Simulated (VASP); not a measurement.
# AlN (F-43m) in VASP: notebook

AlN is run at these levels: LDA; tasks: elastic constants.

All numbers are computed with VASP 6.6.1; they aren't measurements. Logs are shortened: lines on timing, memory, paths and dates and some standing lists are left out, and cuts for length are marked.

**1. The cell of the first run**

The structure is cubic, space group F-43m (No. 216). The conventional cell has a = 4.252 Å, b = 4.252 Å, c = 4.252 Å, α = 90.00°, β = 90.00°, γ = 90.00°. Within 2.4 Å of Al (site symmetry -43m) lie 4 N at 1.84 Å. Within 2.4 Å of N (site symmetry -43m) lie 4 Al at 1.84 Å.

**2. Elastic constants, LDA**

INCAR

```
SYSTEM = AlN
PREC = Accurate ; ENCUT = 600
EDIFF = 1E-8 ; ISMEAR = 0
SIGMA = 0.01 ; LREAL = .False.
LASPH = .True. ; NELM = 80
ALGO = Normal ; ISIF = 3
LWAVE = .False. ; LCHARG = .False.
IBRION = 6 ; NFREE = 2
POTIM = 0.015 ; NSW = 1
```

KPOINTS

```
regular mesh
0
Gamma
  10 10 10
  0 0 0
```

POSCAR

```
AlN
1.0
    0.0000000000      2.1258939523      2.1258939523
    2.1258939523      0.0000000000      2.1258939523
    2.1258939523      2.1258939523      0.0000000000
Al N
1 1
Direct
    0.0000000000      0.0000000000      0.0000000000
    0.2500000000      0.2500000000      0.2500000000
```

Potentials or basis: VASP PAW LDA potentials, release 64 (Al, N).

On the command line:

```console
cat potpaw_LDA.64/Al/POTCAR potpaw_LDA.64/N/POTCAR > POTCAR
mpirun -np 1 vasp_std > vasp.out
```

OUTCAR:

```text
SYSTEM = AlN
   PREC = Accurate
   ENCUT = 600
   EDIFF = 1E-8
   ISMEAR = 0
   LREAL = .False.
   LASPH = .True.
   NELM = 80
   ISIF = 3
   IBRION = 6
   NFREE = 2
   POTIM = 0.015
   NSW = 1

 ion  position               nearest neighbor table
   1  0.000  0.000  0.000-   2 1.84   2 1.84   2 1.84   2 1.84
   2  0.250  0.250  0.250-   1 1.84   1 1.84   1 1.84   1 1.84

  LATTYP: Found a face centered cubic cell.
 ALAT       =     4.2517879046

  Lattice vectors:

 A1 = (   0.0000000000,   2.1258939523,   2.1258939523)
 A2 = (   2.1258939523,   0.0000000000,   2.1258939523)
 A3 = (   2.1258939523,   2.1258939523,   0.0000000000)

Analysis of symmetry for initial positions (statically):
=====================================================================
 Subroutine PRICEL returns:
 Original cell was already a primitive cell.

 Routine SETGRP: Setting up the symmetry group for a
 face centered cubic supercell.

 Subroutine GETGRP returns: Found 24 space group operations
 (whereof 24 operations were pure point group operations)
 out of a pool of 48 trial point group operations.

The static configuration has the point symmetry T_d .

Analysis of symmetry for dynamics (positions and initial velocities):
=====================================================================
 Subroutine PRICEL returns:
 Original cell was already a primitive cell.

 Routine SETGRP: Setting up the symmetry group for a
 face centered cubic supercell.

 Subroutine GETGRP returns: Found 24 space group operations
 (whereof 24 operations were pure point group operations)
 out of a pool of 48 trial point group operations.

The dynamic configuration has the point symmetry T_d .

 Subroutine INISYM returns: Found 24 space group operations
 (whereof 24 operations are pure point group operations),
 and found     1 'primitive' translations

----------------------------------------------------------------------------------------

                                     Primitive cell

  volume of cell :      19.2156

  direct lattice vectors                    reciprocal lattice vectors
     0.000000000  2.125893952  2.125893952    -0.235195175  0.235195175  0.235195175
     2.125893952  0.000000000  2.125893952     0.235195175 -0.235195175  0.235195175
     2.125893952  2.125893952  0.000000000     0.235195175  0.235195175 -0.235195175

  length of vectors
     3.006468060  3.006468060  3.006468060     0.407369993  0.407369993  0.407369993

  position of ions in fractional coordinates (direct lattice)
     0.000000000  0.000000000  0.000000000
     0.250000000  0.250000000  0.250000000

  ion indices of the primitive-cell ions
   primitive index   ion index
                 1           1
                 2           2

----------------------------------------------------------------------------------------

 KPOINTS: regular mesh

Automatic generation of k-mesh.
 Grid dimensions read from file:
 generate k-points for:   10   10   10

 Generating k-lattice:

  Cartesian coordinates                     Fractional coordinates (reciprocal lattice)
[... 100 lines left out ...]

 number of electron       7.9999999 magnetization

 Free energy of the ion-electron system (eV)
  ---------------------------------------------------
  ext. energy  EPLUGINS =         0.00000000
  ---------------------------------------------------
  free energy    TOTEN  =       -16.31359235 eV

  energy without entropy =      -16.31359235  energy(sigma->0) =      -16.31359235

------------------------ aborting loop because EDIFF is reached ----------------------------------------

  FORCE on cell =-STRESS in cart. coord.  units (eV):
  Direction    XX          YY          ZZ          XY          YZ          ZX
  --------------------------------------------------------------------------------------
  -------------------------------------------------------------------------------------
  Total        1.8975204      1.8975204      1.8975204      0.0000000     -0.0000000      0.0000000
  in kB      158.2130342    158.2130342    158.2130342      0.0000000     -0.0000000      0.0000000
  external PRESSURE =     158.2130342 kB  Pullay stress =       0.0000000 kB
[... 89 lines left out ...]
  FREE ENERGIE OF THE ION-ELECTRON SYSTEM (eV)
  ---------------------------------------------------
  free  energy   TOTEN  =       -16.2803559473 eV

  energy  without entropy=      -16.2803559473  energy(sigma->0) =      -16.28035595

[... ionic steps 4 to 14 ...]

--------------------------------------- Ionic step       15  -------------------------------------------

 number of electron       7.9999999 magnetization

------------------------ aborting loop because EDIFF is reached ----------------------------------------
[... 67 lines left out ...]
--------------------------------------- Ionic step       17  -------------------------------------------

 number of electron       7.9999999 magnetization

 Free energy of the ion-electron system (eV)
  ---------------------------------------------------
  ext. energy  EPLUGINS =         0.00000000
  ---------------------------------------------------
  free energy    TOTEN  =       -16.31154240 eV

  energy without entropy =      -16.31154240  energy(sigma->0) =      -16.31154240

 E-fermi :   6.6435     XC(G=0): -11.6234

 val. band max:        6.5392698658   @ k =   0.0000   0.0000   0.0000
 cond. band min:       9.7533948063   @ k =   0.5000   0.5000   0.0000
 fundamental gap:      3.2141249405
 Fermi energy:         6.6434562351

 k-point     1 :       0.0000    0.0000    0.0000
  band No.  band energies     occupation
      1      -8.8112      2.00000
      2       6.4581      2.00000
      3       6.4990      2.00000
      4       6.5393      2.00000
      5      11.4740      0.00000
      6      19.6420      0.00000
      7      19.6462      0.00000
      8      19.6493      0.00000
[... 243 lines left out ...]
 k-point    24 :       0.4000    0.3000    0.0000
  band No.  band energies     occupation
      1      -6.5136      2.00000
      2       2.1587      2.00000
      3       4.7010      2.00000
      4       5.0148      2.00000
      5      11.4903      0.00000
      6      16.3670      0.00000
      7      19.6069      0.00000
      8      21.7728      0.00000

 [... further k-points ...]
[... 5 lines left out ...]
  --------------------------------------------------------------------------------------
  -------------------------------------------------------------------------------------
  Total        1.8968720      1.9044614      1.9044614      0.0000000      0.2024544      0.0000000
  in kB      158.1589650    158.7917616    158.7917616      0.0000000     16.8804094      0.0000000
  external PRESSURE =     158.5808294 kB  Pullay stress =       0.0000000 kB
[... 17 lines left out ...]
  FREE ENERGIE OF THE ION-ELECTRON SYSTEM (eV)
  ---------------------------------------------------
  free  energy   TOTEN  =       -16.3115423975 eV

  energy  without entropy=      -16.3115423975  energy(sigma->0) =      -16.31154240

 INTERNAL STRAIN TENSORS FROM STRAINED CELLS
 ============================================

 INTERNAL STRAIN TENSOR FOR ION    1 for displacements in x,y,z  (eV/Angst):
          X           Y           Z          XY          YZ          ZX
  --------------------------------------------------------------------------------
  x    -0.00000     0.00000    -0.00000    -0.00000    13.48396     0.00000
  y    -0.00000     0.00000    -0.00000     0.00000     0.00000    13.48357
  z    -0.00000     0.00000    -0.00000    13.48284    -0.00000    -0.00000

 INTERNAL STRAIN TENSORS FROM DISPLACED ATOMS
 ============================================

 INTERNAL STRAIN TENSOR FOR ION    1 for displacements in x,y,z  (eV/Angst):
          X           Y           Z          XY          YZ          ZX
  --------------------------------------------------------------------------------
  x     0.00000    -0.00000    -0.00000     0.00000    13.51131     0.00000
  y     0.00000     0.00000     0.00000     0.00000     0.00000    13.51131
  z    -0.00000    -0.00000     0.00000    13.51131     0.00000     0.00000

 INTERNAL STRAIN TENSOR FOR ION    2 for displacements in x,y,z  (eV/Angst):
          X           Y           Z          XY          YZ          ZX
  --------------------------------------------------------------------------------
  x     0.00000     0.00000     0.00000     0.00000   -13.49590     0.00000
  y    -0.00000     0.00000    -0.00000     0.00000     0.00000   -13.49590
  z     0.00000     0.00000     0.00000   -13.49590     0.00000     0.00000

 Eigenvectors and eigenvalues of the dynamical matrix
 ----------------------------------------------------

   1 f  =   21.980399 THz   138.106917 2PiTHz  733.187175 cm-1    90.903583 meV
             X         Y         Z           dx          dy          dz
      0.000000  0.000000  0.000000     0.000000    0.584531    0.000000
      1.062947  1.062947  1.062947     0.000000   -0.811371    0.000000
[... 21 lines left out ...]
   6 f/i=    0.000906 THz     0.005695 2PiTHz    0.030234 cm-1     0.003749 meV
             X         Y         Z           dx          dy          dz
      0.000000  0.000000  0.000000     0.000000    0.000000    0.811371
      1.062947  1.062947  1.062947     0.000000    0.000000    0.584531

--------------------------------------------------------------------------------------------------------

 ELASTIC MODULI CONTR FROM IONIC RELAXATION (kBar)
 Direction    XX          YY          ZZ          XY          YZ          ZX
 --------------------------------------------------------------------------------
 XX          -0.0000     -0.0000     -0.0000      0.0000     -0.0000     -0.0000
 YY          -0.0000     -0.0000     -0.0000      0.0000      0.0000     -0.0000
 ZZ          -0.0000     -0.0000     -0.0000     -0.0000      0.0000     -0.0000
 XY           0.0000      0.0000     -0.0000   -834.3527      0.0000      0.0000
 YZ          -0.0000      0.0000      0.0000      0.0000   -834.3527      0.0000
 ZX          -0.0000     -0.0000     -0.0000      0.0000      0.0000   -834.3527
 --------------------------------------------------------------------------------

 TOTAL ELASTIC MODULI (kBar)
 Direction    XX          YY          ZZ          XY          YZ          ZX
 --------------------------------------------------------------------------------
 XX        3367.3629   2136.4698   2136.4698      0.0000     -0.0000     -0.0000
 YY        2136.4698   3367.3629   2136.4698      0.0000      0.0000     -0.0000
 ZZ        2136.4698   2136.4698   3367.3629     -0.0000     -0.0000     -0.0000
 XY           0.0000      0.0000     -0.0000   1984.9401      0.0000      0.0000
 YZ          -0.0000      0.0000     -0.0000      0.0000   1984.9401      0.0000
 ZX          -0.0000     -0.0000     -0.0000      0.0000      0.0000   1984.9401
 --------------------------------------------------------------------------------
```

Wall time 9.6 min (1 thread of Intel Xeon 8259CL, shared host); peak memory 0.2 GiB.

What came out:

- Elastic constants C11, C12, C44: 353, 229, 198 GPa
- Voigt bulk modulus: 270 GPa
- Highest phonon frequency at Γ, LO-TO splitting left out: 733 cm⁻¹

Phonon frequencies in cm⁻¹ (negative: imaginary):
| q point | frequencies |
| --- | --- |
| (0.000, 0.000, 0.000) | 0 0 0 733 733 733 |

Elastic tensor in Voigt notation (GPa, in the Cartesian axes of the cell as first typed):
```
353 229 229   0   0   0
229 353 229   0   0   0
229 229 353   0   0   0
  0   0   0 198   0   0
  0   0   0   0 198   0
  0   0   0   0   0 198
```

Clamped-ion elastic tensor (GPa):
```
353 229 229   0   0   0
229 353 229   0   0   0
229 229 353   0   0   0
  0   0   0 282   0   0
  0   0   0   0 282   0
  0   0   0   0   0 282
```

On the elastic constants: the cell is under a pressure of 15.8 GPa, the mean of the first three numbers on the first "in kB" line of OUTCAR. By convention, VASP's IBRION = 6 tables give the curvature of the energy in logarithmic strain, while the moduli and stability follow from the slopes of stress against strain. In a stressed cell the two differ by the pressure in the nine constants of the upper-left block (C11, C12, …, C33). So 15.8 GPa was added to those nine, and the others, such as C44, are unchanged. That makes C11 353 GPa in place of 337, and the Voigt bulk modulus 270 GPa in place of 255. The table in the OUTCAR excerpt is as VASP printed it.

Caveat: the cell is under stress, which shifts elastic constants.

**3. Elastic constants, LDA**

This run uses another cell than the first one, of 9.80 Å³/atom.

INCAR

```
PREC     = Accurate       # precision mode
ENCUT    = 600            # plane-wave cutoff, eV
EDIFF    = 1E-8           # SCF threshold, eV
ISMEAR   = 0              # smearing method
SIGMA    = 0.01           # smearing width, eV
LREAL    = False          # projectors in reciprocal space
LASPH    = True           # aspherical terms in the spheres
NELM     = 100            # most SCF steps
ALGO     = Normal         # electronic algorithm
ISIF     = 3              # what is computed and relaxed
LWAVE    = False          # write WAVECAR
LCHARG   = False          # write CHGCAR
IBRION   = 6              # ionic algorithm
NFREE    = 2            
POTIM    = 0.015          # step
NSW      = 1              # ionic steps
```

KPOINTS

```
Automatic mesh
0
Gamma
  10 10 10
```

POSCAR

```
AlN
1.0
    0.0000000000      2.1397307109      2.1397307109
    2.1397307109      0.0000000000      2.1397307109
    2.1397307109      2.1397307109      0.0000000000
Al N
1 1
Direct
    0.0000000000      0.0000000000      0.0000000000
    0.2500000000      0.2500000000      0.2500000000
```

Potentials or basis: VASP PAW LDA potentials, release 64 (Al, N).

On the command line:

```console
cat potpaw_LDA.64/Al/POTCAR potpaw_LDA.64/N/POTCAR > POTCAR
mpirun -np 1 vasp_std > vasp.out
```

Run time: 9.8 min. Hardware: 1 thread of Intel Xeon 8259CL, shared host; peak memory 0.21 GiB.

The run converged. Its results:

```
Elastic constants C11, C12, C44                         : 336, 210, 196 GPa
Voigt bulk modulus                                      : 252 GPa
Highest phonon frequency at Γ, LO-TO splitting left out : 713 cm⁻¹
```

Phonon frequencies in cm⁻¹ (negative: imaginary):
```tsv
q point	frequencies
(0.000, 0.000, 0.000)	0 0 0 713 713 713
```

Elastic tensor in Voigt notation (GPa, in the Cartesian axes of the cell as first typed):
```
336 210 210   0   0   0
210 336 210   0   0   0
210 210 336   0   0   0
  0   0   0 196   0   0
  0   0   0   0 196   0
  0   0   0   0   0 196
```

Clamped-ion elastic tensor (GPa):
```
336 210 210   0   0   0
210 336 210   0   0   0
210 210 336   0   0   0
  0   0   0 267   0   0
  0   0   0   0 267   0
  0   0   0   0   0 267
```

On the elastic constants: here the cell is under a pressure of 10.7 GPa, so 10.7 GPa was added to the nine constants of the upper-left block (C11, C12, …, C33). That makes C11 336 GPa in place of 325, and the Voigt bulk modulus 252 GPa in place of 241.

Caveat: the cell is under stress, which shifts elastic constants.
